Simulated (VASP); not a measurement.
Here is a VASP 6.6.1 calculation.

Contents of INCAR:

```
SYSTEM = NaHF2
  ALGO = Normal
  EDIFF = 1E-6
  ENCUT = 520
  GGA = PS
  ISIF = 2
  ISMEAR = 0
  IVDW = 12
  LASPH = .True.
  LCHARG = .True.
  LELF = .True.
  LREAL = .False.
  LVHAR = .True.
  LWAVE = .False.
  NBANDS = 19
  NELM = 60
  PREC = Accurate
  SIGMA = 0.05
```

The input KPOINTS:

```
k-points
0
Gamma
  9 9 9
  0 0 0
```

Contents of POSCAR:

```
NaHF2
1.0
    1.7938500000      1.0356797804      4.5691544269
   -1.7938500000      1.0356797804      4.5691544269
    0.0000000000     -2.0713595608      4.5691544269
Na H F
1 1 2
Direct
    0.0000000000      0.0000000000      0.0000000000
    0.5000000000      0.5000000000      0.5000000000
    0.4168825606      0.4168825606      0.4168825606
    0.5831174394      0.5831174394      0.5831174394
```

Potentials or basis: VASP PAW PBE potentials, release 64 (Na_pv, H, F).

Command:

```console
$ cat potpaw_PBE.64/Na_pv/POTCAR potpaw_PBE.64/H/POTCAR potpaw_PBE.64/F/POTCAR > POTCAR
$ mpirun -np 1 vasp_std > vasp.out
```

**Question.** Predict the dispersion energy per atom.

**Answer.** -0.065 eV.

**Question.** What does it give for the pressure?

**Answer.** -2.1 GPa.

**Question.** Estimate the band gap on the k mesh.

**Answer.** 6.70 eV (least direct gap 6.83 eV).

Forces in eV/Å, atoms in the order of the input:
```
Na   0.000  0.000  0.000
H    0.000  0.000  0.000
F    0.000  0.000 -0.245
F    0.000  0.000  0.245
```

Caveat: the PAW data sets were made with another functional, which shifts forces and pressure a little. A hybrid or GW would open this gap; PBEsol tends to underestimate it.

The PBEsol+D3(BJ) single point behind this (4 atoms in its input) took 2.3 min of wall time on one MPI rank of virtual AMD Turin. The host was shared with other jobs.
